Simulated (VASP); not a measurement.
A run of VASP 6.6.1 is set up as follows.

The input INCAR:

```
SYSTEM = B6As
  PREC = Accurate
  ENCUT = 560
  EDIFF = 1E-6
  ISMEAR = 0
  SIGMA = 0.1
  LREAL = .FALSE.
  LASPH = .TRUE.
  NELM = 120
  ALGO = Normal
  ISIF = 2
  LWAVE = .FALSE.
  LCHARG = .FALSE.
  GGA = PE
  NBANDS = 26
  GGA_COMPAT = .FALSE.
```

KPOINTS

```
Automatic mesh
0
G
  6 6 6
  0 0 0
```

File POSCAR:

```
B6As
1.0
    5.4558620302      0.0000000000      0.0000000000
   -2.7279310151      4.7249151177      0.0000000000
    0.0000000000      0.0000000000      3.6882195726
B As
6 1
Direct
    0.3516338067      0.0000000000      0.0000000000
    0.0000000000      0.3516338067      0.0000000000
    0.6483661933      0.6483661933      0.0000000000
    0.6483661933      0.0000000000      0.0000000000
    0.0000000000      0.6483661933      0.0000000000
    0.3516338067      0.3516338067      0.0000000000
    0.0000000000      0.0000000000      0.0000000000
```

Potentials or basis: VASP PAW PBE potentials, release 64 (B, As_d).

The run is started by

```sh
$ cat potpaw_PBE.64/B/POTCAR potpaw_PBE.64/As_d/POTCAR > POTCAR
$ mpirun -np 1 vasp_std > vasp.out
```

Q: Estimate the largest force.

A: 0.009 eV/Å.

Q: Predict the pressure.

A: 0.0 GPa.

Q: Estimate the band gap on the k mesh.

A: Zero (an odd number of electrons rules out a gap without spin polarisation).

Stress tensor (GPa, compression positive):
```
-0.08  0.00  0.00
 0.00 -0.08  0.00
 0.00  0.00  0.09
```

Caveat: this functional lacks dispersion, which binds layers or chains, so the pressure and a relaxed spacing across them are unreliable; an odd number of electrons without spin polarisation forces a metal; a magnetic or distorted state may lie lower.

Time and hardware: the PBE single point behind this (7 atoms in its input) needed 73 s of wall time on one MPI rank of Intel Xeon Platinum 8259CL (Skylake/Cascade Lake). The host was shared with other jobs, which can slow a run.
